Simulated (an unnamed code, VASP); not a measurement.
**InP in VASP and in the unnamed code**

```
In P
1.0
     0.00000    3.20479    2.26579
     3.20479    0.00000    2.26579
     3.20479    3.20479    0.00000
In P
1 1
Direct
  0.00000 0.00000 0.00000
  0.50000 0.50000 0.50000
```

Alike in both runs: task single point; functional PBEsol; k mesh 16 × 16 × 16; occupations gaussian, width 0.15 eV; no spin polarisation.

|  | VASP | unnamed code |
| --- | --- | --- |
| version | VASP 6.6.1 | unnamed code |
| potentials or method | VASP PAW PBE potentials, release 64 (In_d, P) | scalar-relativistic, plane waves, PAW |
| plane-wave cutoff (eV) | 520 | 420 |
| valence electrons in the cell | 18 | 18 |

|  | VASP | unnamed code | unnamed code less VASP |
| --- | --- | --- | --- |
| gap on the k mesh at the Fermi level (eV) | none | none | - |
| pressure (GPa) | 8.6 | 8.8 | +0.19 |
| traceless stress, the component that is largest in VASP (GPa) | 32.47 | 32.85 | +0.375 |

VASP's potentials were made for PBE, not for PBEsol. A gap of «none» marks a metal or a gap that the smearing closes.

Time and hardware:

|  | VASP | unnamed code |
| --- | --- | --- |
| wall time | not given | 30 s |
| run on | 1 core | 1 thread |
| processor | Intel Xeon 6975P-C (Granite Rapids) | Intel Xeon at 2.5 GHz (Skylake/Cascade Lake) |
| launch command | `mpirun -np 1 vasp_std > vasp.out` | `dft run input.yaml --threads 1 --pin off --max-ram 2560MiB --backend cpu --events-out ev --progress --plain --runs-dir out` |

Each time is that of a single run on a shared host, so it is rough. A run may also have computed things that aren't shown. The unnamed code was a development build. These times show the scale of the cost.
